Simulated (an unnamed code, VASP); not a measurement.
One calculation of Si7N8O2, two programs

Contents of INCAR:

```
SYSTEM = Si7N8O2
  PREC = Accurate
  ENCUT = 520
  EDIFF = 1E-6
  ISMEAR = -1
  SIGMA = 0.2482
  LREAL = Auto
  LASPH = .True.
  NELM = 60
  ALGO = Fast
  ISIF = 2
  LWAVE = .False.
  LCHARG = .False.
  GGA = PE
  NBANDS = 54
```

Contents of KPOINTS:

```
Automatic mesh
0
Gamma
  4 4 4
  0 0 0
```

File POSCAR:

```
Si7N8O2
1.0
    5.8386290000      0.0627810000      0.1075870000
    0.0627810000      6.0367170000      0.0979630000
    0.1075870000      0.0979630000      5.8205090000
Si N O
7 8 2
Direct
    0.9418053143      0.5059615843      0.0310039959
    0.3582324378      0.3553412373      0.5788774494
    0.5360181929      0.8941150479      0.6608434269
    0.3336039455      0.8356313085      0.2542221836
    0.0489394430      0.9673332673      0.9009780042
    0.9687801974      0.5546096539      0.4865587580
    0.8551254063      0.1739636810      0.4241685744
    0.8148795428      0.7413013468      0.7268745779
    0.4328389341      0.6029244028      0.4801495803
    0.9928138595      0.6829012264      0.2453004973
    0.6262191199      0.1741950327      0.6442525256
    0.1973432293      0.0703496187      0.4805888207
    0.3943406617      0.3925148320      0.9616987153
    0.3263933211      0.8528456243      0.9459378040
    0.5710282265      0.4203477924      0.0645437817
    0.9114343519      0.1561326028      0.0748638211
    0.5629592588      0.9969926177      0.2866971876
```

Input for the unnamed code:

```yaml
crystal:
  lattice:
    - [5.838629, 0.062781, 0.107587]
    - [0.062781, 6.036717, 0.097963]
    - [0.107587, 0.097963, 5.820509]
  atoms:
    - { symbol: Si, position: [0.9418053143, 0.5059615843, 0.0310039959] }
    - { symbol: Si, position: [0.3582324378, 0.3553412373, 0.5788774494] }
    - { symbol: Si, position: [0.5360181929, 0.8941150479, 0.6608434269] }
    - { symbol: Si, position: [0.3336039455, 0.8356313085, 0.2542221836] }
    - { symbol: Si, position: [0.048939443, 0.9673332673, 0.9009780042] }
    - { symbol: Si, position: [0.9687801974, 0.5546096539, 0.486558758] }
    - { symbol: Si, position: [0.8551254063, 0.173963681, 0.4241685744] }
    - { symbol: "N", position: [0.8148795428, 0.7413013468, 0.7268745779] }
    - { symbol: "N", position: [0.4328389341, 0.6029244028, 0.4801495803] }
    - { symbol: "N", position: [0.9928138595, 0.6829012264, 0.2453004973] }
    - { symbol: "N", position: [0.6262191199, 0.1741950327, 0.6442525256] }
    - { symbol: "N", position: [0.1973432293, 0.0703496187, 0.4805888207] }
    - { symbol: "N", position: [0.3943406617, 0.392514832, 0.9616987153] }
    - { symbol: "N", position: [0.3263933211, 0.8528456243, 0.945937804] }
    - { symbol: "N", position: [0.5710282265, 0.4203477924, 0.0645437817] }
    - { symbol: O, position: [0.9114343519, 0.1561326028, 0.0748638211] }
    - { symbol: O, position: [0.5629592588, 0.9969926177, 0.2866971876] }
basis:
  ecutwfc: 420
kpoints:
  mp_grid: { grid: [4, 4, 4] }
hamiltonian:
  xc: pbe
scf:
  occupations: { method: fermi_dirac, width: 0.2482 }
output:
  forces: true
  stress: true
  eigenvalues: true
  populations: true
  write_density: true
  write_potential: true
  elf: true
  volumetric_format: npy
```

Alike in both runs: task single point; functional PBE; k mesh 4 × 4 × 4; occupations fermi-dirac, width 0.2482 eV; no spin polarisation.

```csv
,VASP,unnamed code
version,VASP 6.6.1,unnamed code
potentials or method,"VASP PAW PBE potentials, release 64 (Si, N, O)","scalar-relativistic, plane waves, PAW"
plane-wave cutoff (eV),520,420
valence electrons in the cell,80,80
```

```csv
,VASP,unnamed code,unnamed code less VASP
gap on the k mesh at the Fermi level (eV),none,none,-
rms of the force components (eV/Å),1.938,1.962,+0.0249
```

Atom by atom the forces differ by 0.055 eV/Å (rms over components). A gap of «none» marks a metal or a gap that the smearing closes.

Noted on VASP's run: the standard files for N, O and F lose accuracy on very short bonds.

Time and hardware:

|  | unnamed code | VASP |
| --- | --- | --- |
| wall time | 48 s | not given |
| run on | 2 threads | 1 core |
| processor | Intel Xeon at 2.5 GHz (Skylake/Cascade Lake) | virtual AMD Turin |
| launch command | `dft run input.yaml --threads 2 --pin off --max-ram 5120MiB --backend cpu --events-out ev --progress --plain --runs-dir out` | `mpirun -np 1 vasp_std > vasp.out` |

Each run was timed once on a shared host, so it is rough. A run may also have computed things that aren't shown. The unnamed code was a development build. These times show the scale of the cost.
